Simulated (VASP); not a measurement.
Set up this calculation in VASP 6.6.1, as the native input.

```yaml
Task: single point
Functional: PBE
Potentials_or_basis: VASP PAW PBE potentials, release 64 (Al, Pt)
Cutoff: 520 eV
k_mesh: 6 × 6 × 1
Occupations: gaussian, width 0.1 eV
Spin: no spin polarisation
Dipole_correction: yes
Further_INCAR_settings: ALGO = Normal; EDIFF = 1e-06; NBANDS = 35
```

The structure of Al12Pt lies in POSCAR:

```
Al12Pt
1.0
    5.7135165837      0.0000000000      0.0000000000
   -2.8567582918      4.9480505064      0.0000000000
    0.0000000000      0.0000000000     20.1013782055
Al Pt
12 1
Direct
    0.3333333333      0.1666666667      0.1989913308
    0.3333333333      0.6666666667      0.1989913308
    0.8333333333      0.1666666667      0.1989913308
    0.8333333333      0.6666666667      0.1989913308
    0.1666666667      0.3333333333      0.3134471548
    0.1666666667      0.8333333333      0.3134471548
    0.6666666667      0.3333333333      0.3134471548
    0.6666666667      0.8333333333      0.3134471548
    0.0000000000      0.0000000000      0.4278999240
    0.0000000000      0.5000000000      0.4278999240
    0.5000000000      0.0000000000      0.4278999240
    0.5000000000      0.5000000000      0.4278999240
    0.0000000000      0.1666666667      0.5254537211
```

The input as run:

INCAR

```
ALGO = Normal
DIPOL = 0.5 0.5 0.330
EDIFF = 1E-6
ENCUT = 520
GGA = PE
IDIPOL = 3
ISIF = 2
ISMEAR = 0
LASPH = T
LCHARG = F
LDIPOL = T
LREAL = F
LWAVE = F
NBANDS = 35
NELM = 100
PREC = Accurate
SIGMA = 0.1
```

KPOINTS

```
k-points
0
Gamma
  6 6 1
```

Potentials or basis: VASP PAW PBE potentials, release 64 (Al, Pt).

Launch:

```sh
$ cat potpaw_PBE.64/Al/POTCAR potpaw_PBE.64/Pt/POTCAR > POTCAR
$ mpirun -np 1 vasp_std > vasp.out
```

Results of the run:

```json
{"Largest force": "2.139 eV/Å", "Band gap on the k mesh": "zero (bands 23 and 24 overlap by 0.81 eV)"}
```

Caveat: spin-orbit coupling is left out, which moves the levels of the heavy elements.

Run time: 12 min on 1 thread of Intel(R) Xeon(R) Platinum 8259CL CPU @ 2.50GHz (Skylake/Cascade Lake), with other jobs on the host, peak memory 0.76 GiB.
